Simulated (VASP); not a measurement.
A run of VASP 6.6.1 is set up as follows.

File INCAR:

```
  PREC = Accurate
  ENCUT = 520
  EDIFF = 1E-7
  ISMEAR = 0
  SIGMA = 0.15
  LREAL = F
  LASPH = T
  NELM = 100
  ALGO = Fast
  ISIF = 2
  LWAVE = F
  LCHARG = F
  GGA = PE
  NBANDS = 54
```

KPOINTS

```
regular mesh
0
Gamma
  12 12 12
```

The input POSCAR:

```
Cu
1.0
   -3.6150000000      3.6150000000      0.0000000000
   -3.6150000000      0.0000000000      3.6150000000
    0.0000000000      3.6150000000      3.6150000000
Cu
8
Direct
   -0.0580912863     -0.0580912863      0.0580912863
    0.5000000000      0.0000000000      0.0000000000
    0.0000000000      0.5000000000      0.0000000000
    0.0000000000      0.0000000000      0.5000000000
    0.5000000000      0.5000000000      0.0000000000
    0.5000000000      0.0000000000      0.5000000000
    0.0000000000      0.5000000000      0.5000000000
    0.5000000000      0.5000000000      0.5000000000
```

Potentials or basis: VASP PAW PBE potentials, release 64 (Cu).

Run with:

```sh
$ cat potpaw_PBE.64/Cu/POTCAR > POTCAR
$ mpirun -np 1 vasp_std > vasp.out
```

(1) Estimate the band gap on the k mesh.

(2) What does it give for the pressure?

(3) Predict the largest force.

Answers

(1) zero (bands 44 and 45 overlap by 1.63 eV).

(2) 6.0 GPa.

(3) 3.312 eV/Å.

Caveat: the cell differs from its parent crystal (atom 1 (Cu) moved +0.420 Å towards its neighbour atom 8 (Cu) at 3.615 Å); the cell stands under pressure; forces of over 1 eV/Å act on the atoms, so gaps and moduli don't describe the material at rest.

Run time: the PBE single point behind this (8 atoms in its input) needed 9.4 min of wall time on one MPI rank of Intel Xeon 6975P-C (Granite Rapids). The host was shared, so the time is rough.
